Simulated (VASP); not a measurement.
## K: single point with PBE

K:

```
K
1.0
     4.28423    0.06629   -0.06315
     0.06629    4.31050   -0.03863
    -0.06315   -0.03863    4.33904
K
1
Direct
  0.99515 0.00013 0.00268
```

This cell differs from its parent crystal: the cell strained at random.

```json
{
  "Program": "VASP 6.6.1",
  "Task": "single point",
  "Functional": "PBE",
  "Potentials or basis": "VASP PAW PBE potentials, release 64 (K_sv)",
  "Cutoff": "520 eV",
  "k mesh": "6 × 6 × 6",
  "Occupations": "fermi-dirac, width 0.05 eV",
  "Spin": "no spin polarisation",
  "Dipole correction": "no",
  "Further INCAR settings": "ALGO = Normal; EDIFF = 1e-07; NBANDS = 10"
}
```

```yaml
Pressure: 0.0 GPa
```

Stress tensor (GPa, compression positive):
```
 0.01  0.08 -0.08
 0.08 -0.04 -0.04
-0.08 -0.04 -0.10
```

Levels at points of the mesh, in eV from the Fermi level:
| k point | band 1 | band 2 | band 3 | band 4 | band 5 | band 6 | band 7 | band 8 | band 9 |
| --- | --- | --- | --- | --- | --- | --- | --- | --- | --- |
| (0.00, 0.00, 0.00) | -32.41 | -15.85 | -15.85 | -15.85 | -2.11 | 2.81 | 2.84 | 6.04 | 6.07 |
| (0.50, 0.00, 0.00) | -32.41 | -15.94 | -15.85 | -15.84 | -0.08 | 0.14 | 3.43 | 4.53 | 4.58 |
| (0.00, 0.50, 0.00) | -32.41 | -15.93 | -15.85 | -15.84 | -0.11 | 0.12 | 3.42 | 4.53 | 4.63 |
| (0.50, 0.50, 0.00) | -32.40 | -15.93 | -15.92 | -15.84 | 1.08 | 1.98 | 2.03 | 2.24 | 4.93 |
| (0.00, 0.00, 0.50) | -32.41 | -15.93 | -15.85 | -15.84 | -0.15 | 0.10 | 3.41 | 4.58 | 4.65 |
| (0.50, 0.00, 0.50) | -32.40 | -15.93 | -15.92 | -15.84 | 1.08 | 1.96 | 2.00 | 2.20 | 4.96 |
| (0.00, 0.50, 0.50) | -32.40 | -15.93 | -15.92 | -15.84 | 1.08 | 1.97 | 1.98 | 2.13 | 5.02 |
| (0.50, 0.50, 0.50) | -32.40 | -15.92 | -15.91 | -15.91 | 2.09 | 2.26 | 2.33 | 3.88 | 4.25 |

Run time: 48 s on 1 thread of Intel Xeon 6975P-C (shared host), peak memory 0.22 GiB.

Caveat: the cell differs from its parent crystal (the cell strained at random).
